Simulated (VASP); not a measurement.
Input of a VASP 6.6.1 run:

File INCAR:

```
SYSTEM = HgTe
PREC     = Accurate       ! precision mode
ENCUT    = 600            ! plane-wave cutoff, eV
EDIFF    = 1E-6           ! SCF threshold, eV
ISMEAR   = 0              ! smearing method
SIGMA    = 0.02           ! smearing width, eV
LREAL    = .False.        ! projectors in reciprocal space
LASPH    = .True.         ! aspherical terms in the spheres
NELM     = 100            ! most SCF steps
ALGO     = Normal         ! electronic algorithm
ISIF     = 3              ! what is computed and relaxed
LWAVE    = .False.        ! write WAVECAR
LCHARG   = .False.        ! write CHGCAR
GGA      = PE             ! functional
IVDW     = 12             ! dispersion correction
IBRION   = 2              ! ionic algorithm
NSW      = 100            ! ionic steps
EDIFFG   = -0.005         ! ionic threshold
```

Contents of KPOINTS:

```
regular mesh
0
Gamma
  6 6 4
  0 0 0
```

POSCAR

```
HgTe
1.0
    4.6554375016      0.0000000000      0.0000000000
   -2.3277187508      4.0317271421      0.0000000000
    0.0000000000      0.0000000000     10.4231886400
Hg Te
3 3
Direct
    0.3161415300      0.3161415300      0.0000000000
    0.0000000000      0.6838584700      0.6666666700
    0.6838584700      0.0000000000      0.3333333300
    0.4855709500      0.4855709500      0.5000000000
    0.0000000000      0.5144290500      0.1666666700
    0.5144290500      0.0000000000      0.8333333300
```

Potentials or basis: VASP PAW PBE potentials, release 64 (Hg, Te).

Command:

```sh
$ cat potpaw_PBE.64/Hg/POTCAR potpaw_PBE.64/Te/POTCAR > POTCAR
$ mpirun -np 1 vasp_std > vasp.out
```

(1) What does it give for the band gap on the k mesh?

(2) Estimate the space group after relaxing (to 0.05 Å).

(3) Estimate the dispersion energy per atom.

Answers

(1) 0.39 eV, indirect (least direct gap 0.60 eV).

(2) P3_121 (No. 152).

(3) -0.412 eV.

Caveat: spin-orbit coupling is left out, which moves the levels of the heavy elements.

The PBE+D3(BJ) cell relaxation behind this (6 atoms in its input) took 28 min on one MPI rank of Intel Xeon 6975P-C (Granite Rapids). The host was shared, so the time is rough.
